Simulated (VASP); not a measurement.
The system is Hf4Si.

```
Hf Si
1.0
     6.10000    0.00000    0.00000
     0.00000    6.10000    0.00000
     0.00000    0.00000    5.40000
Hf Si
8 2
Cartesian
  4.1175 1.0675 4.0230
  5.0325 4.1175 4.0230
  1.9825 1.0675 1.3770
  4.1175 5.0325 1.3770
  1.0675 1.9825 4.0230
  5.0325 1.9825 1.3770
  1.0675 4.1175 1.3770
  1.9825 5.0325 4.0230
  3.0500 3.0500 0.0000
  0.0000 0.0000 0.0000
```

| Item | Value |
| --- | --- |
| Program | VASP 6.6.1 |
| Task | relaxation of cell and atoms |
| Functional | PBE |
| Potentials or basis | VASP PAW PBE potentials, release 64 (Hf_pv, Si) |
| Cutoff | 600 eV |
| k mesh | 3 × 3 × 3 |
| Occupations | gaussian, width 0.2 eV |
| Spin | no spin polarisation |

At the start: pressure 9.7 GPa; volume 20.09 Å³/atom.

Task: Where does the relaxation end?

Result: Over 10 steps the energy falls by 109.1 meV/atom and the volume is 21.58 Å³/atom (+7.4 %); space group P4/nbm (No. 125, to 0.1 Å) before and after.

The path:
```tsv
step	energy change (eV)	largest force (eV/Å)	pressure (GPa)	volume (Å³)
1	0.0000	1.3505	9.74	200.93
2	-0.1789	0.4801	-9.76	238.56
3	-0.7476	0.8180	-2.13	220.09
4	-0.9873	0.3752	-0.74	217.15
5	-1.0196	0.0937	-0.09	215.67
6	-1.0749	0.0555	0.44	214.67
7	-1.0835	0.0825	0.75	214.11
8	-1.0843	0.0924	-0.98	217.40
9	-1.0888	0.0861	-0.16	215.82
10	-1.0915	0.0526	-0.07	215.76
```

Final structure:
```xyz
10
Lattice="6.2592 0.0000 0.0000 0.0000 6.2592 0.0000 0.0000 0.0000 5.5071" Properties=species:S:1:pos:R:3 pbc="T T T"
Hf    4.1380    1.0084    4.1144
Hf    5.2508    4.1380    4.1144
Hf    2.1212    1.0084    1.3927
Hf    4.1380    5.2508    1.3927
Hf    1.0084    2.1212    4.1144
Hf    5.2508    2.1212    1.3927
Hf    1.0084    4.1380    1.3927
Hf    2.1212    5.2508    4.1144
Si    3.1296    3.1296    5.5071
Si    0.0000    0.0000    5.5071
```

Caveat: the k points lie up to 0.38 Å⁻¹ apart in the final cell; the relaxation stopped at a loose force limit of 0.08 eV/Å, so its end isn't a converged minimum.

Run time: the PBE cell relaxation behind this (10 atoms in its input) needed 32 min of wall time on one MPI rank of Intel Xeon 8259CL. Command: `mpirun -np 1 vasp_std > vasp.out`. The host was shared with other jobs.
